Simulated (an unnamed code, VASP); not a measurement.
**Na in VASP and in the unnamed code**

POSCAR

```
Na
1.0
    3.3818079441      0.0000000000      0.0000000000
    0.0000000000      3.3818079441      0.0000000000
    0.0000000000      0.0000000000      3.3818079441
Na
1
Direct
    0.0000000000      0.0000000000      0.0000000000
```

File INCAR.step1:

```
PREC     = Accurate       # precision mode
ENCUT    = 600            # plane-wave cutoff, eV
ISMEAR   = 0              # smearing method
SIGMA    = 0.1            # smearing width, eV
LREAL    = False          # projectors in reciprocal space
LASPH    = True           # aspherical terms in the spheres
NELM     = 80             # most SCF steps
GGA      = PE             # functional
ALGO     = Normal         # electronic algorithm
EDIFF    = 1E-4           # SCF threshold, eV
LWAVE    = True           # write WAVECAR
LCHARG   = False          # write CHGCAR
```

File INCAR.step2:

```
PREC     = Accurate       # precision mode
ENCUT    = 600            # plane-wave cutoff, eV
EDIFF    = 1E-7           # SCF threshold, eV
ISMEAR   = 0              # smearing method
SIGMA    = 0.1            # smearing width, eV
LREAL    = False          # projectors in reciprocal space
LASPH    = True           # aspherical terms in the spheres
NELM     = 80             # most SCF steps
ALGO     = Normal         # electronic algorithm
ISIF     = 3              # what is computed and relaxed
LWAVE    = False          # write WAVECAR
LCHARG   = False          # write CHGCAR
METAGGA  = R2SCAN         # meta-GGA
LMIXTAU  = True         
IBRION   = 2              # ionic algorithm
NSW      = 100            # ionic steps
EDIFFG   = -0.01          # ionic threshold
ISTART   = 1
```

Contents of KPOINTS:

```
Automatic mesh
0
Gamma
  16 16 16
```

Input for the unnamed code:

```yaml
crystal:
  lattice:
    - [3.3818079441, 0.0, 0.0]
    - [0.0, 3.3818079441, 0.0]
    - [0.0, 0.0, 3.3818079441]
  atoms:
    - { symbol: Na, position: [0.0, 0.0, 0.0] }
basis:
  ecutwfc: 500
kpoints:
  mp_grid: { grid: [16, 16, 16] }
hamiltonian:
  xc: r2scan
scf:
  occupations: { method: gaussian, width: 0.1 }
output:
  forces: true
  stress: true
  eigenvalues: true
relax:
  adjacent_minimum: "off"
  f_tol: 0.01
  max_steps: 80
  cell: { stress_tol: 0.05 }
```

Alike in both runs: task relaxation of cell and atoms; functional r2SCAN; k mesh 16 × 16 × 16; occupations gaussian, width 0.1 eV; no spin polarisation.

|  | VASP | unnamed code |
| --- | --- | --- |
| version | VASP 6.6.1 | unnamed code |
| potentials or method | VASP PAW PBE potentials, release 64 (Na_pv) | scalar-relativistic, plane waves, PAW |
| plane-wave cutoff (eV) | 600 | 500 |
| valence electrons in the cell | 7 | 9 |

```tsv
	VASP	unnamed code	unnamed code less VASP
gap on the k mesh at the Fermi level, each at its own relaxed structure (eV)	none	none	-
relaxed volume (Å³/atom)	39.83	39.78	-0.047
relaxed length of the cell vector where the two differ most in proportion (Å)	3.415	3.414	-0.0013
```

VASP's potentials were made for PBE, not for r2SCAN. A gap of «none» marks a metal or a gap that the smearing closes. VASP's potentials hold 7 valence electrons a cell and the unnamed code's 9, so a difference there can come from the potentials and not from the codes.
